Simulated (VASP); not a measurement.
# SnSe in VASP: notebook

SnSe is run at these levels: PBE; tasks: single point.

Program: VASP 6.6.1. These are calculated values, not measurements. Logs are shortened: lines on timing, memory, paths and dates and some standing lists are left out, and cuts for length are marked.

### 1 The cell of the first run

Symmetry: Fm-3m, No. 225, cubic system. Conventional cell: a = 6.020 Å, b = 6.020 Å, c = 6.020 Å, α = 90.00°, β = 90.00°, γ = 90.00°. Within 4.0 Å of Sn (site symmetry m-3m) lie 6 Se at 3.01 Å. Within 4.0 Å of Se (site symmetry m-3m) lie 6 Sn at 3.01 Å.

### 2 Single point, PBE

INCAR

```
PREC = Accurate
ENCUT = 520
EDIFF = 1E-6
ISMEAR = -1
SIGMA = 0.02
LREAL = False
LASPH = True
NELM = 100
ALGO = Normal
ISIF = 2
LWAVE = False
LCHARG = True
GGA = PE
LELF = True
LVHAR = True
NBANDS = 17
```

KPOINTS

```
regular mesh
0
Gamma
  13 13 13
```

POSCAR

```
SnSe
1.0
    0.0000000000      3.0100000000      3.0100000000
    3.0100000000      0.0000000000      3.0100000000
    3.0100000000      3.0100000000      0.0000000000
Sn Se
1 1
Direct
    0.0000000000      0.0000000000      0.0000000000
    0.5000000000      0.5000000000      0.5000000000
```

Potentials or basis: VASP PAW PBE potentials, release 64 (Sn_d, Se).

Launch:

```bash
$ cat potpaw_PBE.64/Sn_d/POTCAR potpaw_PBE.64/Se/POTCAR > POTCAR
$ mpirun -np 1 vasp_std > vasp.out
```

OUTCAR:

```text
PREC = Accurate
   ENCUT = 520
   EDIFF = 1E-6
   ISMEAR = -1
   LREAL = False
   LASPH = True
   NELM = 100
   ISIF = 2
   GGA = PE

 ion  position               nearest neighbor table
   1  0.000  0.000  0.000-   2 3.01   2 3.01   2 3.01   2 3.01   2 3.01   2 3.01
   2  0.500  0.500  0.500-   1 3.01   1 3.01   1 3.01   1 3.01   1 3.01   1 3.01

  LATTYP: Found a face centered cubic cell.
 ALAT       =     6.0200000000

  Lattice vectors:

 A1 = (   0.0000000000,   3.0100000000,   3.0100000000)
 A2 = (   3.0100000000,   0.0000000000,   3.0100000000)
 A3 = (   3.0100000000,   3.0100000000,   0.0000000000)

Analysis of symmetry for initial positions (statically):
=====================================================================
 Subroutine PRICEL returns:
 Original cell was already a primitive cell.

 Routine SETGRP: Setting up the symmetry group for a
 face centered cubic supercell.

 Subroutine GETGRP returns: Found 48 space group operations
 (whereof 48 operations were pure point group operations)
 out of a pool of 48 trial point group operations.

The static configuration has the point symmetry O_h .

Analysis of symmetry for dynamics (positions and initial velocities):
=====================================================================
 Subroutine PRICEL returns:
 Original cell was already a primitive cell.

 Routine SETGRP: Setting up the symmetry group for a
 face centered cubic supercell.

 Subroutine GETGRP returns: Found 48 space group operations
 (whereof 48 operations were pure point group operations)
 out of a pool of 48 trial point group operations.

The dynamic configuration has the point symmetry O_h .

 Subroutine INISYM returns: Found 48 space group operations
 (whereof 48 operations are pure point group operations),
 and found     1 'primitive' translations

----------------------------------------------------------------------------------------

                                     Primitive cell

  volume of cell :      54.5418

  direct lattice vectors                    reciprocal lattice vectors
     0.000000000  3.010000000  3.010000000    -0.166112957  0.166112957  0.166112957
     3.010000000  0.000000000  3.010000000     0.166112957 -0.166112957  0.166112957
     3.010000000  3.010000000  0.000000000     0.166112957  0.166112957 -0.166112957

  length of vectors
     4.256782823  4.256782823  4.256782823     0.287716081  0.287716081  0.287716081

  position of ions in fractional coordinates (direct lattice)
     0.000000000  0.000000000  0.000000000
     0.500000000  0.500000000  0.500000000

  ion indices of the primitive-cell ions
   primitive index   ion index
                 1           1
                 2           2

----------------------------------------------------------------------------------------

 KPOINTS: regular mesh

Automatic generation of k-mesh.
 Grid dimensions read from file:
 generate k-points for:   13   13   13

 Generating k-lattice:

  Cartesian coordinates                     Fractional coordinates (reciprocal lattice)
    -0.012777920  0.012777920  0.012777920     0.076923077  0.000000000  0.000000000
     0.012777920 -0.012777920  0.012777920     0.000000000  0.076923077  0.000000000
     0.012777920  0.012777920 -0.012777920     0.000000000  0.000000000  0.076923077

  Length of vectors
     0.022132006  0.022132006  0.022132006

  Shift w.r.t. Gamma in fractional coordinates (k-lattice)
     0.000000000  0.000000000  0.000000000

 Subroutine IBZKPT returns following result:
 ===========================================

 Found     84 irreducible k-points:

 Following reciprocal coordinates:
            Coordinates               Weight
  0.000000  0.000000  0.000000      1.000000
  0.076923  0.000000  0.000000      8.000000
  0.153846  0.000000  0.000000      8.000000
  0.230769  0.000000  0.000000      8.000000
  0.307692  0.000000  0.000000      8.000000
  0.384615  0.000000  0.000000      8.000000
[... 16 lines left out ...]
  0.384615  0.153846  0.000000     24.000000
  0.461538  0.153846  0.000000     24.000000
 [... further k-points ...]
   k-points           NKPTS =     84   k-points in BZ     NKDIM =     84   number of bands    NBANDS=     17
   number of dos      NEDOS =    301   number of ions     NIONS =      2
   total plane-waves  NPLWV =  32768
   dimension x,y,z NGX =    32 NGY =   32 NGZ =   32
   dimension x,y,z NGXF=    64 NGYF=   64 NGZF=   64
   ions per type =               1   1
   NGX,Y,Z   is equivalent  to a cutoff of  12.50, 12.50, 12.50 a.u.
   NGXF,Y,Z  is equivalent  to a cutoff of  24.99, 24.99, 24.99 a.u.
 SYSTEM =  unknown system
   PREC   = accura    normal or accurate (medium, high low for compatibility)
   ISTART =      0    job   : 0-new  1-cont  2-samecut
   ICHARG =      2    charge: 1-file 2-atom 10-const
   ISPIN  =      1    spin polarized calculation?
   LNONCOLLINEAR =      F non collinear calculations
   LSORBIT =      F    spin-orbit coupling
   LASPH  =      T    aspherical Exc in radial PAW
   ENCUT  =  520.0 eV  38.22 Ry    6.18 a.u.   7.91  7.91  7.91*2*pi/ulx,y,z
   NELM   =    100;   NELMIN=  2; NELMDL= -5     # of ELM steps
   EDIFF  = 0.1E-05   stopping-criterion for ELM
   LREAL  =      F    real-space projection
   EDIFFG = 0.1E-04   stopping-criterion for IOM
   NSW    =      0    number of steps for IOM
   IBRION =     -1    ionic relax: 0-MD 1-quasi-New 2-CG
   NFREE  =      0    steps in history (QN), initial steepest desc. (CG)
   ISIF   =      2    stress and relaxation
   ISYM   =      2    0-nonsym 1-usesym 2-fastsym
   POTIM  = 0.5000    time-step for ionic-motion
   TEBEG  =    0.0;   TEEND  =   0.0 temperature during run
   PSTRESS=    0.0 pullay stress
   NELECT =      20.0000    total number of electrons
   NUPDOWN=      -1.0000    fix difference up-down
   EMIN   =  10.00;   EMAX   =-10.00  energy-range for DOS
   EFERMI =   0.00;   METHOD = LEGACY
   ISMEAR =    -1;   SIGMA  =   0.02  broadening in eV -4-tet -1-fermi 0-gaus
   EFERMI_NEDOS =   21; number of points for ismear=-14 and -15
   IALGO  =     38    algorithm
   IMIX   =      4    mixing-type and parameters
     AMIX     =   0.40;   BMIX     =  1.00
     AMIX_MAG =   1.60;   BMIX_MAG =  1.00
  volume/ion in A,a.u.               =      27.27       184.03
  Fermi-wavevector in a.u.,A,eV,Ry     =   1.171768  2.214321 18.681350  1.373040
  Thomas-Fermi vector in A             =   2.308207
   LORBIT       =      0    0 simple, 1 ext, 2 COOP (PROOUT), +10 PAW based schemes
   GGA     = PE    functional components
[... 5 lines left out ...]
 non-spin polarized calculation
  energy-cutoff  :      520.00
  volume of cell :       54.54
 maximum number of plane-waves:      1482
   NGX = 15   NGY = 15   NGZ = 15

 number of electron      20.0000005 magnetization

 Free energy of the ion-electron system (eV)
  ---------------------------------------------------
  ext. energy  EPLUGINS =         0.00000000
  ---------------------------------------------------
  free energy    TOTEN  =        -8.21098340 eV

  energy without entropy =       -8.21098305  energy(sigma->0) =       -8.21098323

 E-fermi :   5.7850     XC(G=0):  -9.5966

 val. band max:        5.5789131847   @ k =  -0.3846   0.0769   0.0000
 cond. band min:       6.0025841920   @ k =  -0.4615   0.0769   0.0000
 fundamental gap:      0.4236710073
 Fermi energy:         5.7849768505

 k-point     1 :       0.0000    0.0000    0.0000
  band No.  band energies     occupation
      1     -16.0154      2.00000
      2     -16.0154      2.00000
      3     -16.0154      2.00000
      4     -16.0131      2.00000
      5     -16.0131      2.00000
      6      -8.2721      2.00000
[... 9 lines left out ...]
     16      11.4561      0.00000
     17      13.7460      0.00000

 k-point     2 :       0.0769    0.0000    0.0000
  band No.  band energies     occupation
      1     -16.0153      2.00000
      2     -16.0150      2.00000
      3     -16.0150      2.00000
      4     -16.0132      2.00000
      5     -16.0132      2.00000
      6      -8.2302      2.00000
[... 9 lines left out ...]
     16      11.6058      0.00000
     17      14.1747      0.00000

 k-point     3 :       0.1538    0.0000    0.0000
  band No.  band energies     occupation
      1     -16.0155      2.00000
      2     -16.0155      2.00000
      3     -16.0149      2.00000
      4     -16.0119      2.00000
      5     -16.0119      2.00000
      6      -8.1088      2.00000
[... 9 lines left out ...]
     16      11.9974      0.00000
     17      15.2067      0.00000

 k-point     4 :       0.2308    0.0000    0.0000
  band No.  band energies     occupation
      1     -16.0171      2.00000
      2     -16.0171      2.00000
      3     -16.0143      2.00000
      4     -16.0092      2.00000
      5     -16.0092      2.00000
      6      -7.9225      2.00000
[... 9 lines left out ...]
     16      12.6011      0.00000
     17      16.5513      0.00000
[... 343 lines left out ...]
      1     -16.0222      2.00000
      2     -16.0162      2.00000
      3     -16.0137      2.00000
      4     -16.0079      2.00000
      5     -16.0053      2.00000
      6      -7.7256      2.00000
[... 9 lines left out ...]
     16      14.2452      0.00000
     17      15.8726      0.00000

 k-point    23 :       0.3846    0.1538    0.0000
  band No.  band energies     occupation
      1     -16.0239      2.00000
      2     -16.0154      2.00000
      3     -16.0147      2.00000
      4     -16.0064      2.00000
      5     -16.0028      2.00000
      6      -7.5174      2.00000
[... 9 lines left out ...]
     16      15.1600      0.00000
     17      16.8483      0.00000

 k-point    24 :       0.4615    0.1538    0.0000
  band No.  band energies     occupation
      1     -16.0248      2.00000
      2     -16.0170      2.00000
      3     -16.0129      2.00000
      4     -16.0053      2.00000
      5     -16.0016      2.00000
      6      -7.3427      2.00000
[... 9 lines left out ...]
     16      16.0967      0.00000
     17      16.1340      0.00000

 [... further k-points ...]

------------------------ aborting loop because EDIFF is reached ----------------------------------------

  FORCE on cell =-STRESS in cart. coord.  units (eV):
  Direction    XX          YY          ZZ          XY          YZ          ZX
  --------------------------------------------------------------------------------------
  -------------------------------------------------------------------------------------
  Total        0.3602550      0.3602550      0.3602550      0.0000000      0.0000000      0.0000000
  in kB       10.5825692     10.5825692     10.5825692      0.0000000      0.0000000      0.0000000
  external PRESSURE =      10.5825692 kB  Pullay stress =       0.0000000 kB

 VOLUME and BASIS-vectors are now :
 -----------------------------------------------------------------------------
  energy-cutoff  :      520.00
  volume of cell :       54.54
      direct lattice vectors                 reciprocal lattice vectors
     0.000000000  3.010000000  3.010000000    -0.166112957  0.166112957  0.166112957
     3.010000000  0.000000000  3.010000000     0.166112957 -0.166112957  0.166112957
     3.010000000  3.010000000  0.000000000     0.166112957  0.166112957 -0.166112957

 POSITION                                       TOTAL-FORCE (eV/Angst)
 -----------------------------------------------------------------------------------
      0.00000      0.00000      0.00000         0.000000      0.000000     -0.000000
      3.01000      3.01000      3.01000        -0.000000     -0.000000      0.000000
 -----------------------------------------------------------------------------------
    total drift:                                0.000000     -0.000000     -0.000000

  FREE ENERGIE OF THE ION-ELECTRON SYSTEM (eV)
  ---------------------------------------------------
  free  energy   TOTEN  =        -8.2109834047 eV

  energy  without entropy=       -8.2109830503  energy(sigma->0) =       -8.21098323
```

It took 57 s on 1 thread of AMD EPYC 7R13 (Zen 3), shared host; peak memory 0.2 GiB.

What came out:

* Free energy: -8.2110 eV
* Pressure: 1.1 GPa

Caveat: this odd mesh misses L, where the gap lies, so gap, dielectric constants and Born charges aren't listed; spin-orbit coupling is left out, which moves the levels of the heavy elements.

### 3 Single point, PBE (z stretched by +3 %, then relaxed in part)

INCAR

```
  PREC = Accurate
  ENCUT = 520
  EDIFF = 1E-6
  ISMEAR = -1
  SIGMA = 0.02
  LREAL = F
  LASPH = T
  NELM = 80
  ALGO = Normal
  ISIF = 2
  LWAVE = F
  LCHARG = F
  GGA = PE
  NBANDS = 17
```

KPOINTS

```
Automatic mesh
0
Gamma
  13 13 13
```

POSCAR

```
SnSe
1.0
    0.0000000000      3.0100000000      3.1003000000
    3.0100000000      0.0000000000      3.1003000000
    3.0100000000      3.0100000000      0.0000000000
Sn Se
1 1
Direct
    0.0000000000      0.0000000000      0.0000000000
    0.5000000000      0.5000000000      0.5000000000
```

Potentials or basis: VASP PAW PBE potentials, release 64 (Sn_d, Se).

Launch:

```bash
$ cat potpaw_PBE.64/Sn_d/POTCAR potpaw_PBE.64/Se/POTCAR > POTCAR
$ mpirun -np 1 vasp_std > vasp.out
```

Run time: 2.2 min. Hardware: 1 thread of AMD EPYC 7R13 (Zen 3), shared host; peak memory 0.29 GiB.

The run converged. Its results:

```
Free energy            : -8.2040 eV
Pressure               : -0.3 GPa
Band gap on the k mesh : 0.39 eV, indirect (least direct gap 0.48 eV)
```

Stress tensor (GPa, compression positive):
```
 0.70  0.00  0.00
 0.00  0.70  0.00
 0.00  0.00 -2.30
```

Levels at points of the mesh, in eV from the valence-band top:
```tsv
k point	band 6	band 7	band 8	band 9	band 10	band 11	band 12	band 13	band 14	band 15
(0.00, 0.00, 0.00)	-13.68	-5.16	-2.20	-2.20	-1.93	3.77	4.43	4.43	5.75	5.97
```

Caveat: the cell differs from its parent crystal (z stretched by +3 %, then relaxed in part); spin-orbit coupling is left out, which moves the levels of the heavy elements. A k mesh can miss the band edges.

### 4 Single point, PBE (volume scaled by 0.94, then relaxed in part)

INCAR

```
SYSTEM = SnSe
  PREC = Accurate
  ENCUT = 500
  EDIFF = 1E-6
  ISMEAR = -1
  SIGMA = 0.02
  LREAL = .FALSE.
  LASPH = .TRUE.
  NELM = 120
  ALGO = Normal
  ISIF = 2
  LWAVE = .FALSE.
  LCHARG = .FALSE.
  GGA = PE
  NBANDS = 17
  GGA_COMPAT = .FALSE.
```

KPOINTS

```
regular mesh
0
G
  13 13 13
  0 0 0
```

POSCAR

```
SnSe
1.0
    0.0000000000      2.9485541872      2.9485541872
    2.9485541872      0.0000000000      2.9485541872
    2.9485541872      2.9485541872      0.0000000000
Sn Se
1 1
Direct
    0.0000000000      0.0000000000      0.0000000000
    0.5000000000      0.5000000000      0.5000000000
```

Launch:

```bash
$ cat potpaw_PBE.64/Sn_d/POTCAR potpaw_PBE.64/Se/POTCAR > POTCAR
$ mpirun -np 1 vasp_std > vasp.out
```

It took 26 s on 1 thread of Intel Xeon 6975P-C (Granite Rapids), shared host; peak memory 0.21 GiB.

The run converged. Its results:

```
Free energy : -8.1521 eV
Pressure    : 4.8 GPa
```

Levels at points of the mesh, in eV from the Fermi level:
```
           k point  band 8  band 9  band 10  band 11  band 12  band 13
(0.00, 0.00, 0.00)   -2.62   -2.62    -2.62     4.31     4.31     4.31
```

Caveat: this odd mesh misses L, where the gap lies, so gap, dielectric constants and Born charges aren't listed; spin-orbit coupling is left out, which moves the levels of the heavy elements.

### 5 Summary

```tsv
cell	cutoff (eV)	pressure (GPa)
a = 4.257 Å, angles 60.0°, 2 atoms	520	1.1
a = 4.321, b = 4.321, c = 4.257 Å, angles 60.5, 60.5, 59.0°, 2 atoms	520	-0.3
a = 4.170 Å, angles 60.0°, 2 atoms	500	4.8
```

Alike in all rows: task single point; level PBE; potentials or basis VASP PAW PBE potentials, release 64 (Sn_d, Se); no spin polarisation; k mesh 13 × 13 × 13; smearing fermi-dirac 0.02 eV.

Caveats: spin-orbit coupling is left out, which moves the levels of the heavy elements.

Absolute energies hang on the potentials; compare differences alone.
